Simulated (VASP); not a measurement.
# Mg27S26I (a cell with a defect) in VASP: electric field gradients with PBE

Aim: the electric field gradients of Mg27S26I (a cell with a defect) with PBE.

Program: VASP 6.6.1. These are calculated values, not measurements. Logs are shortened: lines on timing, memory, paths and dates and some standing lists are left out, and cuts for length are marked.

## Step 1: The cell of the first run

The cell holds a defect, 54 atoms: a = 11.038 Å, b = 11.038 Å, c = 11.038 Å, α = 60.00°, β = 60.00°, γ = 60.00°.

## Step 2: Electric field gradients, PBE

File INCAR:

```
SYSTEM = Mg27S26I
PREC = Accurate
ENCUT = 520
EDIFF = 1E-8
ISMEAR = -1
SIGMA = 0.01
LREAL = .False.
LASPH = .True.
NELM = 120
ALGO = Normal
ISIF = 2
LWAVE = .False.
LCHARG = .False.
GGA = PE
LEFG = .True.
NELECT = 216.0
NBANDS = 142
GGA_COMPAT = .False.
```

File KPOINTS:

```
regular mesh
0
Gamma
  2 2 2
  0 0 0
```

File POSCAR:

```
Mg27S26I
1.0
    0.0000000000      7.8049500000      7.8049500000
    7.8049500000      0.0000000000      7.8049500000
    7.8049500000      7.8049500000      0.0000000000
Mg I S
27 1 26
Direct
    0.0000000000      0.0000000000      0.0000000000
    0.0000000000      0.0000000000      0.3333333333
    0.0000000000      0.0000000000      0.6666666667
    0.0000000000      0.3333333333      0.0000000000
    0.0000000000      0.3333333333      0.3333333333
    0.0000000000      0.3333333333      0.6666666667
    0.0000000000      0.6666666667      0.0000000000
    0.0000000000      0.6666666667      0.3333333333
    0.0000000000      0.6666666667      0.6666666667
    0.3333333333      0.0000000000      0.0000000000
    0.3333333333      0.0000000000      0.3333333333
    0.3333333333      0.0000000000      0.6666666667
    0.3333333333      0.3333333333      0.0000000000
    0.3333333333      0.3333333333      0.3333333333
    0.3333333333      0.3333333333      0.6666666667
    0.3333333333      0.6666666667      0.0000000000
    0.3333333333      0.6666666667      0.3333333333
    0.3333333333      0.6666666667      0.6666666667
    0.6666666667      0.0000000000      0.0000000000
    0.6666666667      0.0000000000      0.3333333333
    0.6666666667      0.0000000000      0.6666666667
    0.6666666667      0.3333333333      0.0000000000
    0.6666666667      0.3333333333      0.3333333333
    0.6666666667      0.3333333333      0.6666666667
    0.6666666667      0.6666666667      0.0000000000
    0.6666666667      0.6666666667      0.3333333333
    0.6666666667      0.6666666667      0.6666666667
    0.1666666667      0.1666666667      0.1666666667
    0.1666666667      0.1666666667      0.5000000000
    0.1666666667      0.1666666667      0.8333333333
    0.1666666667      0.5000000000      0.1666666667
    0.1666666667      0.5000000000      0.5000000000
    0.1666666667      0.5000000000      0.8333333333
    0.1666666667      0.8333333333      0.1666666667
    0.1666666667      0.8333333333      0.5000000000
    0.1666666667      0.8333333333      0.8333333333
    0.5000000000      0.1666666667      0.1666666667
    0.5000000000      0.1666666667      0.5000000000
    0.5000000000      0.1666666667      0.8333333333
    0.5000000000      0.5000000000      0.1666666667
    0.5000000000      0.5000000000      0.5000000000
    0.5000000000      0.5000000000      0.8333333333
    0.5000000000      0.8333333333      0.1666666667
    0.5000000000      0.8333333333      0.5000000000
    0.5000000000      0.8333333333      0.8333333333
    0.8333333333      0.1666666667      0.1666666667
    0.8333333333      0.1666666667      0.5000000000
    0.8333333333      0.1666666667      0.8333333333
    0.8333333333      0.5000000000      0.1666666667
    0.8333333333      0.5000000000      0.5000000000
    0.8333333333      0.5000000000      0.8333333333
    0.8333333333      0.8333333333      0.1666666667
    0.8333333333      0.8333333333      0.5000000000
    0.8333333333      0.8333333333      0.8333333333
```

Potentials or basis: VASP PAW PBE potentials, release 64 (Mg, I, S).

On the command line:

```console
$ cat potpaw_PBE.64/Mg/POTCAR potpaw_PBE.64/I/POTCAR potpaw_PBE.64/S/POTCAR > POTCAR
$ mpirun -np 1 vasp_std > vasp.out
```

OUTCAR:

```text
SYSTEM = Mg27S26I
   PREC = Accurate
   ENCUT = 520
   EDIFF = 1E-8
   ISMEAR = -1
   LREAL = .False.
   LASPH = .True.
   NELM = 120
   ISIF = 2
   GGA = PE
   NELECT = 216.0

 ion  position               nearest neighbor table
   1  0.000  0.000  0.000-  30 2.60  34 2.60  36 2.60  46 2.60  48 2.60  52 2.60
   2  0.000  0.000  0.333-  34 2.60  46 2.60  35 2.60  28 2.60  47 2.60  53 2.60
   3  0.000  0.000  0.667-  36 2.60  48 2.60  29 2.60  47 2.60  35 2.60  54 2.60
   4  0.000  0.333  0.000-  30 2.60  46 2.60  33 2.60  28 2.60  49 2.60  51 2.60
   5  0.000  0.333  0.333-  28 2.60  47 2.60  49 2.60  29 2.60  31 2.60  50 2.60
   6  0.000  0.333  0.667-  29 2.60  30 2.60  48 2.60  51 2.60  50 2.60  32 2.60
[... 46 lines left out ...]
  53  0.833  0.833  0.500-  27 2.60  20 2.60   8 2.60   2 2.60  21 2.60   9 2.60
  54  0.833  0.833  0.833-   9 2.60  21 2.60  25 2.60  19 2.60   7 2.60   3 2.60

  LATTYP: Found a face centered cubic cell.
 ALAT       =    15.6099000000

  Lattice vectors:

 A1 = (   0.0000000000,   7.8049500000,   7.8049500000)
 A2 = (   7.8049500000,   0.0000000000,   7.8049500000)
 A3 = (   7.8049500000,   7.8049500000,   0.0000000000)

Analysis of symmetry for initial positions (statically):
=====================================================================
 Subroutine PRICEL returns:
 Original cell was already a primitive cell.

 Routine SETGRP: Setting up the symmetry group for a
 face centered cubic supercell.

 Subroutine GETGRP returns: Found 48 space group operations
 (whereof  6 operations were pure point group operations)
 out of a pool of 48 trial point group operations.

The static configuration has the point symmetry C_3v.
 The point group associated with its full space group is O_h .

Analysis of symmetry for dynamics (positions and initial velocities):
=====================================================================
 Subroutine PRICEL returns:
 Original cell was already a primitive cell.

 Routine SETGRP: Setting up the symmetry group for a
 face centered cubic supercell.

 Subroutine GETGRP returns: Found 48 space group operations
 (whereof  6 operations were pure point group operations)
 out of a pool of 48 trial point group operations.

The dynamic configuration has the point symmetry C_3v.
 The point group associated with its full space group is O_h .

 Subroutine INISYM returns: Found 48 space group operations
 (whereof  6 operations are pure point group operations),
 and found     1 'primitive' translations

----------------------------------------------------------------------------------------

                                     Primitive cell

  volume of cell :     950.9121

  direct lattice vectors                    reciprocal lattice vectors
     0.000000000  7.804950000  7.804950000    -0.064061909  0.064061909  0.064061909
     7.804950000  0.000000000  7.804950000     0.064061909 -0.064061909  0.064061909
     7.804950000  7.804950000  0.000000000     0.064061909  0.064061909 -0.064061909

  length of vectors
    11.037866144 11.037866144 11.037866144     0.110958482  0.110958482  0.110958482

  position of ions in fractional coordinates (direct lattice)
     0.000000000  0.000000000  0.000000000
     0.000000000  0.000000000  0.333333333
     0.000000000  0.000000000  0.666666667
     0.000000000  0.333333333  0.000000000
     0.000000000  0.333333333  0.333333333
     0.000000000  0.333333333  0.666666667
[... 46 lines left out ...]
     0.833333333  0.833333333  0.500000000
     0.833333333  0.833333333  0.833333333

  ion indices of the primitive-cell ions
   primitive index   ion index
                 1           1
                 2           2
                 3           3
                 4           4
                 5           5
                 6           6
[... 46 lines left out ...]
                53          53
                54          54
[... 57 lines left out ...]
   ISYM   =      2    0-nonsym 1-usesym 2-fastsym
   POTIM  = 0.5000    time-step for ionic-motion
   TEBEG  =    0.0;   TEEND  =   0.0 temperature during run
   PSTRESS=    0.0 pullay stress
   NELECT =     216.0000    total number of electrons
   NUPDOWN=      -1.0000    fix difference up-down
   EMIN   =  10.00;   EMAX   =-10.00  energy-range for DOS
   EFERMI =   0.00;   METHOD = LEGACY
   ISMEAR =    -1;   SIGMA  =   0.01  broadening in eV -4-tet -1-fermi 0-gaus
   EFERMI_NEDOS =   21; number of points for ismear=-14 and -15
   IALGO  =     38    algorithm
   IMIX   =      4    mixing-type and parameters
     AMIX     =   0.40;   BMIX     =  1.00
     AMIX_MAG =   1.60;   BMIX_MAG =  1.00
  volume/ion in A,a.u.               =      17.61       118.83
  Fermi-wavevector in a.u.,A,eV,Ry     =   0.998878  1.887606 13.575323  0.997758
  Thomas-Fermi vector in A             =   2.131131
   LORBIT       =      0    0 simple, 1 ext, 2 COOP (PROOUT), +10 PAW based schemes
   GGA     = PE    functional components
   LHFCALC =     F    Hartree Fock is set to
   AEXX    =    0.0000 exact exchange contribution
   IVDW    =     0    specifies the selected vdW correction
   LEPSILON=     F    determine dielectric tensor
   LRPA    =     F    only Hartree local field effects (RPA)
 non-spin polarized calculation
  energy-cutoff  :      520.00
  volume of cell :      950.91
 maximum number of plane-waves:     25605
 NGX is ok and might be reduce to    84
   NGX = 41   NGY = 41   NGZ = 41

 number of electron     215.9999993 magnetization

 Free energy of the ion-electron system (eV)
  ---------------------------------------------------
  ext. energy  EPLUGINS =         0.00000000
  ---------------------------------------------------
  free energy    TOTEN  =      -228.53529207 eV

  energy without entropy =     -228.53529207  energy(sigma->0) =     -228.53529207

 E-fermi :   4.2710     XC(G=0):  -9.7130

 val. band max:        3.9680486462   @ k =   0.0000   0.0000   0.0000
 cond. band min:       6.5251718272   @ k =   0.5000   0.5000   0.0000
 fundamental gap:      2.5571231810
 Fermi energy:         4.2709940467

 k-point     1 :       0.0000    0.0000    0.0000
  band No.  band energies     occupation
      1     -10.9461      2.00000
      2      -8.6141      2.00000
      3      -7.8716      2.00000
      4      -7.8716      2.00000
      5      -7.8716      2.00000
      6      -7.8664      2.00000
[... 358 lines left out ...]
    119       8.9088      0.00000
    120       9.0165      0.00000
 [bands above 120 left out]

------------------------ aborting loop because EDIFF is reached ----------------------------------------

  FORCE on cell =-STRESS in cart. coord.  units (eV):
  Direction    XX          YY          ZZ          XY          YZ          ZX
  --------------------------------------------------------------------------------------
  -------------------------------------------------------------------------------------
  Total        5.6695953      5.6695953      5.6695953      0.0000000      0.0000000     -0.0000000
  in kB        9.5526149      9.5526149      9.5526149      0.0000000      0.0000000     -0.0000000
  external PRESSURE =       9.5526149 kB  Pullay stress =       0.0000000 kB

 VOLUME and BASIS-vectors are now :
 -----------------------------------------------------------------------------
  energy-cutoff  :      520.00
  volume of cell :      950.91
      direct lattice vectors                 reciprocal lattice vectors
     0.000000000  7.804950000  7.804950000    -0.064061909  0.064061909  0.064061909
     7.804950000  0.000000000  7.804950000     0.064061909 -0.064061909  0.064061909
     7.804950000  7.804950000  0.000000000     0.064061909  0.064061909 -0.064061909

 POSITION                                       TOTAL-FORCE (eV/Angst)
 -----------------------------------------------------------------------------------
      0.00000      0.00000      0.00000        -0.097382     -0.097382     -0.097382
      2.60165      2.60165      0.00000        -0.000000     -0.000000     -2.454185
      5.20330      5.20330      0.00000         0.097382      0.097382     -0.097382
      2.60165      0.00000      2.60165        -0.000000     -2.454185     -0.000000
      5.20330      2.60165      2.60165         2.454185     -0.000000     -0.000000
      7.80495      5.20330      2.60165         0.143925     -0.143925     -0.000000
[... 46 lines left out ...]
     10.40660     10.40660     13.00825        -0.000000     -0.000000      0.085845
     13.00825     13.00825     13.00825         0.002225      0.002225      0.002225
 -----------------------------------------------------------------------------------
    total drift:                                0.000008      0.000008      0.000008

  FREE ENERGIE OF THE ION-ELECTRON SYSTEM (eV)
  ---------------------------------------------------
  free  energy   TOTEN  =      -228.5352920691 eV

  energy  without entropy=     -228.5352920691  energy(sigma->0) =     -228.53529207

 Electric field gradients (V/A^2)
---------------------------------------------------------------------
 ion       V_xx      V_yy      V_zz      V_xy      V_xz      V_yz
---------------------------------------------------------------------
   1       0.000    -0.000    -0.000    -0.032    -0.032    -0.032
   2       0.011     0.011    -0.022     0.000     0.000     0.000
   3      -0.000    -0.000     0.000    -0.032     0.032     0.032
   4       0.011    -0.022     0.011     0.000     0.000     0.000
   5      -0.022     0.011     0.011     0.000     0.000     0.000
   6       0.315     0.315    -0.631    -0.103     0.000     0.000
[... 46 lines left out ...]
  53      -0.554    -0.554     1.108    -0.000    -0.000    -0.000
  54       0.000     0.000     0.000    -1.912    -1.912    -1.912
---------------------------------------------------------------------

 Electric field gradients after diagonalization (V/A^2)
 (convention: |V_zz| > |V_xx| > |V_yy|)
----------------------------------------------------------------------
 ion       V_xx      V_yy      V_zz     asymmetry (V_yy - V_xx)/ V_zz
----------------------------------------------------------------------
   1       0.032     0.032    -0.064       0.000
   2       0.011     0.011    -0.022       0.000
   3       0.032     0.032    -0.064       0.000
   4       0.011     0.011    -0.022       0.000
   5       0.011     0.011    -0.022       0.000
   6       0.419     0.212    -0.631       0.328
[... 46 lines left out ...]
  53      -0.554    -0.553     1.108       0.001
  54       1.912     1.912    -3.825       0.000
----------------------------------------------------------------------

           NMR quadrupolar parameters

 Cq : quadrupolar parameter    Cq=e*Q*V_zz/h
 eta: asymmetry parameters     (V_yy - V_xx)/ V_zz
 Q  : nuclear electric quadrupole moment in mb (millibarn)
----------------------------------------------------------------------
 ion       Cq(MHz)       eta       Q (mb)
----------------------------------------------------------------------
   1      -0.000       0.000       1.000
   2      -0.000       0.000       1.000
   3      -0.000       0.000       1.000
   4      -0.000       0.000       1.000
   5      -0.000       0.000       1.000
   6      -0.002       0.328       1.000
[... 46 lines left out ...]
  53       0.003       0.001       1.000
  54      -0.009       0.000       1.000
----------------------------------------------------------------------
```

Run time: 21 min. Hardware: 1 thread of Intel Xeon Platinum 8488C (Sapphire Rapids), shared host; peak memory 1.2 GiB.

What came out:

| Item | Value |
| --- | --- |
| Free energy | -228.5353 eV |
| Largest force | 2.454 eV/Å |
| Largest electric field gradient by atom | Mg -0.1, -0.0, -0.6 (each value once); I -0.0; S +14.9, -3.8, +1.1 (each value once) V/Å² |

Forces on the atoms (eV/Å):
```
Mg  -0.097 -0.097 -0.097
Mg   0.000  0.000 -2.454
Mg   0.097  0.097 -0.097
Mg   0.000 -2.454  0.000
Mg   2.454  0.000  0.000
Mg   0.144 -0.144  0.000
Mg   0.097 -0.097  0.097
Mg   0.144  0.000 -0.144
Mg   0.000 -0.144 -0.144
Mg  -2.454  0.000  0.000
Mg   0.000  2.454  0.000
Mg  -0.144  0.144  0.000
Mg   0.000  0.000  2.454
Mg   0.097  0.097  0.097
Mg  -0.097 -0.097  0.097
Mg  -0.144  0.000  0.144
Mg  -0.097  0.097 -0.097
Mg   0.000  0.144  0.144
Mg  -0.097  0.097  0.097
Mg   0.000  0.144 -0.144
Mg  -0.144  0.000 -0.144
Mg   0.000 -0.144  0.144
Mg   0.097 -0.097 -0.097
Mg   0.144  0.000  0.144
Mg  -0.144 -0.144  0.000
Mg   0.144  0.144  0.000
Mg   0.000  0.000  0.000
I    0.000  0.000  0.000
S   -0.221 -0.221  0.000
S    0.221  0.221  0.000
S   -0.221  0.000 -0.221
S   -0.002  0.002  0.002
S    0.000  0.221 -0.221
S    0.221  0.000  0.221
S    0.000 -0.221  0.221
S    0.002 -0.002 -0.002
S    0.000 -0.221 -0.221
S    0.002 -0.002  0.002
S    0.221  0.000 -0.221
S    0.002  0.002 -0.002
S   -0.002 -0.002 -0.002
S    0.000  0.000 -0.086
S    0.221 -0.221  0.000
S    0.000 -0.086  0.000
S    0.086  0.000  0.000
S    0.000  0.221  0.221
S   -0.221  0.000  0.221
S   -0.002  0.002 -0.002
S   -0.221  0.221  0.000
S   -0.086  0.000  0.000
S    0.000  0.086  0.000
S   -0.002 -0.002  0.002
S    0.000  0.000  0.086
S    0.002  0.002  0.002
```

Electric field gradients, principal values (V/Å²):
```csv
atom,least,middle,greatest (by size)
1 Mg,0.032,0.032,-0.064
2 Mg,0.011,0.011,-0.022
3 Mg,0.032,0.032,-0.064
4 Mg,0.011,0.011,-0.022
5 Mg,0.011,0.011,-0.022
6 Mg,0.212,0.419,-0.631
7 Mg,0.032,0.032,-0.064
8 Mg,0.212,0.419,-0.631
9 Mg,0.212,0.419,-0.631
10 Mg,0.011,0.011,-0.022
11 Mg,0.011,0.011,-0.022
12 Mg,0.212,0.419,-0.631
13 Mg,0.011,0.011,-0.022
14 Mg,0.032,0.032,-0.064
15 Mg,0.032,0.032,-0.064
16 Mg,0.212,0.419,-0.631
17 Mg,0.032,0.032,-0.064
18 Mg,0.212,0.419,-0.631
19 Mg,0.032,0.032,-0.064
20 Mg,0.212,0.419,-0.631
21 Mg,0.212,0.419,-0.631
22 Mg,0.212,0.419,-0.631
23 Mg,0.032,0.032,-0.064
24 Mg,0.212,0.419,-0.631
25 Mg,0.212,0.419,-0.631
26 Mg,0.212,0.419,-0.631
27 Mg,0.000,0.000,0.000
28 I,0.000,0.000,0.000
29 S,-7.422,-7.433,14.855
30 S,-7.422,-7.433,14.855
31 S,-7.422,-7.433,14.855
32 S,1.911,1.912,-3.824
33 S,-7.422,-7.434,14.856
34 S,-7.422,-7.433,14.855
35 S,-7.422,-7.434,14.856
36 S,1.911,1.912,-3.824
37 S,-7.422,-7.433,14.855
38 S,1.911,1.912,-3.824
39 S,-7.422,-7.434,14.856
40 S,1.911,1.912,-3.824
41 S,1.912,1.912,-3.825
42 S,-0.553,-0.554,1.108
43 S,-7.422,-7.434,14.856
44 S,-0.553,-0.554,1.108
45 S,-0.553,-0.554,1.108
46 S,-7.422,-7.433,14.855
47 S,-7.422,-7.434,14.856
48 S,1.911,1.912,-3.824
49 S,-7.422,-7.434,14.856
50 S,-0.553,-0.554,1.108
51 S,-0.553,-0.554,1.108
52 S,1.911,1.912,-3.824
53 S,-0.553,-0.554,1.108
54 S,1.912,1.912,-3.825
```

Caveat: the cell carries a net charge on a neutralising background, which shifts energy and pressure; the cell is charged against a uniform background, so pressure and absolute levels hang on convention; without QUAD_EFG the Cq values of the log hold for a quadrupole moment of 1 mb, not for the nuclei; spin-orbit coupling is left out, which moves the levels of the heavy elements.
